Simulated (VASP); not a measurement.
# TiSi2 (Immm) in VASP: notebook

The runs below take TiSi2 through relaxation of cell and atoms, with RPBE, revPBE.

Program: VASP 6.6.1. These are calculated values, not measurements. Logs are shortened: lines on timing, memory, paths and dates and some standing lists are left out, and cuts for length are marked.

## Step 1: The cell of the first run

It takes space group Immm (No. 71, orthorhombic). Conventional cell: a = 2.946 Å, b = 3.424 Å, c = 8.424 Å, α = 90.00°, β = 90.00°, γ = 90.00°. Within 3.5 Å of Ti (site symmetry mmm) lie 10 Si at 2.67 to 2.78 Å and 4 Ti at 2.95 to 3.42 Å. Within 3.5 Å of Si (site symmetry mm2) lie 9 Si at 2.63 to 3.42 Å and 5 Ti at 2.67 to 2.78 Å.

## Step 2: Relaxation of cell and atoms, RPBE

Input file INCAR:

```
PREC     = Accurate       # precision mode
ENCUT    = 600            # plane-wave cutoff, eV
EDIFF    = 1E-6           # SCF threshold, eV
ISMEAR   = -1             # smearing method
SIGMA    = 0.05           # smearing width, eV
LREAL    = F              # projectors in reciprocal space
LASPH    = T              # aspherical terms in the spheres
NELM     = 100            # most SCF steps
ALGO     = Normal         # electronic algorithm
ISIF     = 3              # what is computed and relaxed
LWAVE    = F              # write WAVECAR
LCHARG   = F              # write CHGCAR
GGA      = RP             # functional
IBRION   = 2              # ionic algorithm
NSW      = 60             # ionic steps
EDIFFG   = -0.01          # ionic threshold
```

Input file KPOINTS:

```
regular mesh
0
Gamma
  12 12 12
```

Input file POSCAR:

```
TiSi2
1.0
   -1.4728720000      1.7121300000      4.2120830000
    1.4728720000     -1.7121300000      4.2120830000
    1.4728720000      1.7121300000     -4.2120830000
Ti Si
1 2
Direct
    0.0000000000      0.0000000000      0.0000000000
    0.6700780000      0.6700780000      0.0000000000
    0.3299220000      0.3299220000      0.0000000000
```

Potentials or basis: VASP PAW PBE potentials, release 64 (Ti_sv, Si).

Launch:

```bash
$ cat potpaw_PBE.64/Ti_sv/POTCAR potpaw_PBE.64/Si/POTCAR > POTCAR
$ mpirun -np 1 vasp_std > vasp.out
```

OUTCAR:

```text
PREC = Accurate
   ENCUT = 600
   EDIFF = 1E-6
   ISMEAR = -1
   LREAL = F
   LASPH = T
   NELM = 100
   ISIF = 3
   GGA = RP
   IBRION = 2
   NSW = 60
   EDIFFG = -0.01

 ion  position               nearest neighbor table
   1  0.000  0.000  0.000-   2 2.67   2 2.67   2 2.67   3 2.67   2 2.67   3 2.67   3 2.67   3 2.67
                             2 2.78   3 2.78
   2  0.670  0.670  0.000-   3 2.63   3 2.63   3 2.63   3 2.63   1 2.67   1 2.67   1 2.67   1 2.67
                             1 2.78   3 2.87
   3  0.330  0.330  0.000-   2 2.63   2 2.63   2 2.63   2 2.63   1 2.67   1 2.67   1 2.67   1 2.67
                             1 2.78   2 2.87

  LATTYP: Found a body centered orthorhombic cell.
 ALAT       =     2.9457440000
 B/A-ratio  =     1.1624431723
 C/A-ratio  =     2.8597753233

  Lattice vectors:

 A1 = (  -1.4728720000,   1.7121300000,   4.2120830000)
 A2 = (   1.4728720000,  -1.7121300000,   4.2120830000)
 A3 = (   1.4728720000,   1.7121300000,  -4.2120830000)

Analysis of symmetry for initial positions (statically):
=====================================================================
 Subroutine PRICEL returns:
 Original cell was already a primitive cell.

 Routine SETGRP: Setting up the symmetry group for a
 body centered orthorhombic supercell.

 Subroutine GETGRP returns: Found  8 space group operations
 (whereof  8 operations were pure point group operations)
 out of a pool of  8 trial point group operations.

The static configuration has the point symmetry D_2h.

Analysis of symmetry for dynamics (positions and initial velocities):
=====================================================================
 Subroutine PRICEL returns:
 Original cell was already a primitive cell.

 Routine SETGRP: Setting up the symmetry group for a
 body centered orthorhombic supercell.

 Subroutine GETGRP returns: Found  8 space group operations
 (whereof  8 operations were pure point group operations)
 out of a pool of  8 trial point group operations.

The dynamic configuration has the point symmetry D_2h.

 Subroutine INISYM returns: Found  8 space group operations
 (whereof  8 operations are pure point group operations),
 and found     1 'primitive' translations

----------------------------------------------------------------------------------------

                                     Primitive cell

  volume of cell :      42.4873

  direct lattice vectors                    reciprocal lattice vectors
    -1.472872000  1.712130000  4.212083000     0.000000000  0.292033899  0.118706113
     1.472872000 -1.712130000  4.212083000     0.339472812  0.000000000  0.118706113
     1.472872000  1.712130000 -4.212083000     0.339472812  0.292033899  0.000000000

  length of vectors
     4.779370698  4.779370698  4.779370698     0.315237909  0.359628880  0.447800836

  position of ions in fractional coordinates (direct lattice)
     0.000000000  0.000000000  0.000000000
     0.670078000  0.670078000  0.000000000
     0.329922000  0.329922000  0.000000000

  ion indices of the primitive-cell ions
   primitive index   ion index
                 1           1
                 2           2
                 3           3

----------------------------------------------------------------------------------------

 KPOINTS: regular mesh

Automatic generation of k-mesh.
 Grid dimensions read from file:
 generate k-points for:   12   12   12

 Generating k-lattice:

  Cartesian coordinates                     Fractional coordinates (reciprocal lattice)
     0.000000000  0.024336158  0.009892176     0.083333333  0.000000000 -0.000000000
     0.028289401  0.000000000  0.009892176     0.000000000  0.083333333  0.000000000
     0.028289401  0.024336158  0.000000000    -0.000000000  0.000000000  0.083333333

  Length of vectors
     0.026269826  0.029969073  0.037316736

  Shift w.r.t. Gamma in fractional coordinates (k-lattice)
     0.000000000  0.000000000  0.000000000

 Subroutine IBZKPT returns following result:
 ===========================================

 Found    280 irreducible k-points:

 Following reciprocal coordinates:
            Coordinates               Weight
  0.000000  0.000000  0.000000      1.000000
  0.083333  0.000000 -0.000000      4.000000
  0.166667 -0.000000  0.000000      4.000000
  0.250000  0.000000 -0.000000      4.000000
  0.333333  0.000000  0.000000      4.000000
  0.416667 -0.000000  0.000000      4.000000
[... 16 lines left out ...]
  0.250000  0.166667 -0.000000      8.000000
  0.333333  0.166667  0.000000      8.000000
 [... further k-points ...]
   k-points           NKPTS =    280   k-points in BZ     NKDIM =    280   number of bands    NBANDS=     14
   number of dos      NEDOS =    301   number of ions     NIONS =      3
   total plane-waves  NPLWV =  64000
   dimension x,y,z NGX =    40 NGY =   40 NGZ =   40
   dimension x,y,z NGXF=    80 NGYF=   80 NGZF=   80
   ions per type =               1   2
   NGX,Y,Z   is equivalent  to a cutoff of  13.91, 13.91, 13.91 a.u.
   NGXF,Y,Z  is equivalent  to a cutoff of  27.83, 27.83, 27.83 a.u.
 SYSTEM =  unknown system
   PREC   = accura    normal or accurate (medium, high low for compatibility)
   ISTART =      0    job   : 0-new  1-cont  2-samecut
   ICHARG =      2    charge: 1-file 2-atom 10-const
   ISPIN  =      1    spin polarized calculation?
   LNONCOLLINEAR =      F non collinear calculations
   LSORBIT =      F    spin-orbit coupling
   LASPH  =      T    aspherical Exc in radial PAW
   ENCUT  =  600.0 eV  44.10 Ry    6.64 a.u.   9.55  9.55  9.55*2*pi/ulx,y,z
   NELM   =    100;   NELMIN=  2; NELMDL= -5     # of ELM steps
   EDIFF  = 0.1E-05   stopping-criterion for ELM
   LREAL  =      F    real-space projection
   EDIFFG = -.1E-01   stopping-criterion for IOM
   NSW    =     60    number of steps for IOM
   IBRION =      2    ionic relax: 0-MD 1-quasi-New 2-CG
   NFREE  =      1    steps in history (QN), initial steepest desc. (CG)
   ISIF   =      3    stress and relaxation
   ISYM   =      2    0-nonsym 1-usesym 2-fastsym
   POTIM  = 0.5000    time-step for ionic-motion
   TEBEG  =    0.0;   TEEND  =   0.0 temperature during run
   PSTRESS=    0.0 pullay stress
   NELECT =      20.0000    total number of electrons
   NUPDOWN=      -1.0000    fix difference up-down
   EMIN   =  10.00;   EMAX   =-10.00  energy-range for DOS
   EFERMI =   0.00;   METHOD = LEGACY
   ISMEAR =    -1;   SIGMA  =   0.05  broadening in eV -4-tet -1-fermi 0-gaus
   EFERMI_NEDOS =   21; number of points for ismear=-14 and -15
   IALGO  =     38    algorithm
   IMIX   =      4    mixing-type and parameters
     AMIX     =   0.40;   BMIX     =  1.00
     AMIX_MAG =   1.60;   BMIX_MAG =  1.00
  volume/ion in A,a.u.               =      14.16        95.57
  Fermi-wavevector in a.u.,A,eV,Ry     =   1.273499  2.406564 22.065925  1.621800
  Thomas-Fermi vector in A             =   2.406319
   LORBIT       =      0    0 simple, 1 ext, 2 COOP (PROOUT), +10 PAW based schemes
   GGA     = RP    functional components
   LHFCALC =     F    Hartree Fock is set to
   AEXX    =    0.0000 exact exchange contribution
   IVDW    =     0    specifies the selected vdW correction
   LEPSILON=     F    determine dielectric tensor
   LRPA    =     F    only Hartree local field effects (RPA)
 conjugate gradient relaxation of ions
 non-spin polarized calculation
  energy-cutoff  :      600.00
  volume of cell :       42.49
 maximum number of plane-waves:      1438
 NGX is ok and might be reduce to    40

--------------------------------------- Ionic step        1  -------------------------------------------

 number of electron      20.0000000 magnetization

 Free energy of the ion-electron system (eV)
  ---------------------------------------------------
  ext. energy  EPLUGINS =         0.00000000
  ---------------------------------------------------
  free energy    TOTEN  =       -18.82355147 eV

  energy without entropy =      -18.81238062  energy(sigma->0) =      -18.81796604

 E-fermi :  10.1009     XC(G=0): -11.6468

 val. band max:       10.1002260051   @ k =   0.5000   0.5000   0.3333
 cond. band min:      10.1037731260   @ k =  -0.4167   0.4167   0.3333
 fundamental gap:      0.0035471210
 Fermi energy:        10.1008771905

 k-point     1 :       0.0000    0.0000    0.0000
  band No.  band energies     occupation
      1     -46.3143      2.00000
      2     -22.5705      2.00000
      3     -22.5517      2.00000
      4     -22.3018      2.00000
      5      -2.4817      2.00000
      6       5.3367      2.00000
      7       5.9495      2.00000
      8       7.9423      2.00000
      9       9.4761      1.99999
     10      10.8755      0.00000
     11      12.1292      0.00000
     12      12.5156      0.00000
     13      13.2124      0.00000
     14      13.8689      0.00000
[... 495 lines left out ...]
  FREE ENERGIE OF THE ION-ELECTRON SYSTEM (eV)
  ---------------------------------------------------
  free  energy   TOTEN  =       -18.8295301488 eV

  energy  without entropy=      -18.8180686653  energy(sigma->0) =      -18.82379941

[... ionic steps 4 to 7 ...]

--------------------------------------- Ionic step        8  -------------------------------------------

 number of electron      19.9999999 magnetization

------------------------ aborting loop because EDIFF is reached ----------------------------------------

  FORCE on cell =-STRESS in cart. coord.  units (eV):
  Direction    XX          YY          ZZ          XY          YZ          ZX
  --------------------------------------------------------------------------------------
  -------------------------------------------------------------------------------------
  Total        0.0102787     -0.0003232      0.0347006      0.0000000      0.0000000      0.0000000
  in kB        0.3808449     -0.0119754      1.2857288      0.0000000      0.0000000      0.0000000
  external PRESSURE =       0.5515328 kB  Pullay stress =       0.0000000 kB
[... 59 lines left out ...]
  energy  without entropy=      -18.8182823911  energy(sigma->0) =      -18.82403435

--------------------------------------- Ionic step       10  -------------------------------------------

 number of electron      19.9999999 magnetization

 Free energy of the ion-electron system (eV)
  ---------------------------------------------------
  ext. energy  EPLUGINS =         0.00000000
  ---------------------------------------------------
  free energy    TOTEN  =       -18.82979435 eV

  energy without entropy =      -18.81828490  energy(sigma->0) =      -18.82403963

 E-fermi :   9.8779     XC(G=0): -11.5685

 val. band max:        9.8723367163   @ k =   0.4167   0.1667   0.0000
 cond. band min:       9.8871469746   @ k =   0.5000   0.5000   0.4167
 fundamental gap:      0.0148102583
 Fermi energy:         9.8779075075

 k-point     1 :       0.0000    0.0000    0.0000
  band No.  band energies     occupation
      1     -46.5863      2.00000
      2     -22.8346      2.00000
      3     -22.8175      2.00000
      4     -22.5875      2.00000
      5      -2.5742      2.00000
      6       5.2118      2.00000
      7       5.7771      2.00000
      8       7.7765      2.00000
      9       9.2925      1.99998
     10      10.5711      0.00000
     11      11.9039      0.00000
     12      12.2274      0.00000
     13      12.9667      0.00000
     14      13.5924      0.00000
[... 421 lines left out ...]
  FREE ENERGIE OF THE ION-ELECTRON SYSTEM (eV)
  ---------------------------------------------------
  free  energy   TOTEN  =       -18.8297943498 eV

  energy  without entropy=      -18.8182849004  energy(sigma->0) =      -18.82403963

 reached required accuracy - stopping structural energy minimisation
```

Run time: 48 min. Hardware: 1 thread of Intel Xeon 8259CL, shared host; peak memory 0.41 GiB.

What came out:

| Property | Result |
| --- | --- |
| Free energy | -18.8298 eV |
| Relaxed volume | 14.41 Å³/atom |
| Relaxed cell | a = 4.798 Å, b = 4.798 Å, c = 4.798 Å, α = 143.89°, β = 137.96°, γ = 56.59° |
| Space group after relaxing (to 0.1 Å) | Immm (No. 71) |
| Energy gained by relaxing | 2.1 meV/atom |
| Ionic steps | 10 |
| Pressure after relaxing | 0.1 GPa |
| Band gap on the k mesh | zero (bands 10 and 11 overlap by 2.27 eV) |

The path:
| step | energy change (eV) | largest force (eV/Å) | pressure (GPa) | volume (Å³) |
| --- | --- | --- | --- | --- |
| 1 | 0.0000 | 0.0330 | 2.46 | 42.49 |
| 2 | -0.0029 | 0.0092 | -1.72 | 43.84 |
| 3 | -0.0060 | 0.0078 | -0.07 | 43.26 |
| 4 | -0.0060 | 0.0084 | -0.02 | 43.25 |
| 5 | -0.0062 | 0.0029 | 0.02 | 43.24 |
| 6 | -0.0062 | 0.0018 | 0.06 | 43.24 |
| 7 | -0.0062 | 0.0006 | 0.06 | 43.24 |
| 8 | -0.0062 | 0.0006 | 0.06 | 43.24 |
| 9 | -0.0062 | 0.0010 | 0.06 | 43.24 |
| 10 | -0.0062 | 0.0001 | 0.07 | 43.24 |

Final structure:
```
CELL_PARAMETERS angstrom
-1.48711 1.72082 4.22440
1.48711 -1.72082 4.22440
1.48711 1.72082 -4.22440
ATOMIC_POSITIONS crystal
Ti 0.00000 0.00000 0.00000
Si 0.67025 0.67025 0.00000
Si 0.32975 0.32975 0.00000
```

Caveat: the PAW data sets were made with another functional, which shifts forces and pressure a little.

## Step 3: Relaxation of cell and atoms, revPBE

Input file INCAR:

```
SYSTEM = TiSi2
  ALGO = Normal
  EDIFF = 1E-7
  EDIFFG = -0.01
  ENCUT = 600
  GGA = RE
  IBRION = 2
  ISIF = 3
  ISMEAR = -1
  LASPH = .True.
  LCHARG = .False.
  LREAL = .False.
  LWAVE = .False.
  NELM = 80
  NSW = 60
  PREC = Accurate
  SIGMA = 0.05
```

Input file KPOINTS:

```
k-points
0
Gamma
  12 12 12
  0 0 0
```

POSCAR is that of step 2.

Potentials or basis: VASP PAW PBE potentials, release 64 (Ti_sv, Si).

Launch:

```bash
$ cat potpaw_PBE.64/Ti_sv/POTCAR potpaw_PBE.64/Si/POTCAR > POTCAR
$ mpirun -np 1 vasp_std > vasp.out
```

It took 33 min on 1 thread of Intel Xeon 8259CL, shared host; peak memory 0.41 GiB.

It converged, with:

* Free energy: -19.0486 eV
* Relaxed volume: 14.36 Å³/atom
* Relaxed cell: a = 4.791 Å, b = 4.791 Å, c = 4.791 Å, α = 143.88°, β = 137.96°, γ = 56.60°
* Space group after relaxing (to 0.1 Å): Immm (No. 71)
* Energy gained by relaxing: 1.3 meV/atom
* Ionic steps: 5
* Pressure after relaxing: 0.0 GPa
* Largest force after relaxing: 0.003 eV/Å
* Band gap on the k mesh: zero (bands 10 and 11 overlap by 2.28 eV)

Forces on the atoms (eV/Å):
```
Ti   0.000  0.000  0.000
Si   0.000  0.000 -0.003
Si   0.000  0.000  0.003
```

Stress tensor (GPa, compression positive):
```
 0.04  0.00  0.00
 0.00 -0.04  0.00
 0.00  0.00  0.05
```

The path:
```
step  energy change (eV)  largest force (eV/Å)  pressure (GPa)  volume (Å³)
   1              0.0000                0.0206            1.85        42.49
   2             -0.0019                0.0109           -1.31        43.50
   3             -0.0035                0.0016           -0.06        43.08
   4             -0.0038                0.0017           -0.01        43.07
   5             -0.0038                0.0032            0.01        43.07
```

Final structure:
```
CELL_PARAMETERS angstrom
-1.48520 1.71865 4.21846
1.48520 -1.71865 4.21846
1.48520 1.71865 -4.21846
ATOMIC_POSITIONS crystal
Ti 0.00000 0.00000 0.00000
Si 0.67016 0.67016 0.00000
Si 0.32984 0.32984 0.00000
```

Levels at points of the mesh, in eV from the Fermi level:
| k point | band 7 | band 8 | band 9 | band 10 | band 11 | band 12 | band 13 | band 14 |
| --- | --- | --- | --- | --- | --- | --- | --- | --- |
| (0.00, 0.00, 0.00) | -4.09 | -2.10 | -0.59 | 0.70 | 2.04 | 2.36 | 3.10 | 3.73 |
| (0.50, 0.00, 0.00) | -4.30 | -3.70 | -0.66 | 0.91 | 2.00 | 2.55 | 3.49 | 4.04 |
| (0.00, 0.50, 0.00) | -3.60 | -3.34 | -0.91 | -0.41 | 0.97 | 2.74 | 3.32 | 3.99 |
| (0.50, 0.50, 0.00) | -5.03 | -4.69 | -2.87 | -1.25 | -0.68 | 2.70 | 2.87 | 3.11 |
| (0.50, 0.50, 0.50) | -1.29 | -1.22 | -0.34 | 0.49 | 1.94 | 2.33 | 2.41 | 3.71 |

Caveat: the PAW data sets were made with another functional, which shifts forces and pressure a little.
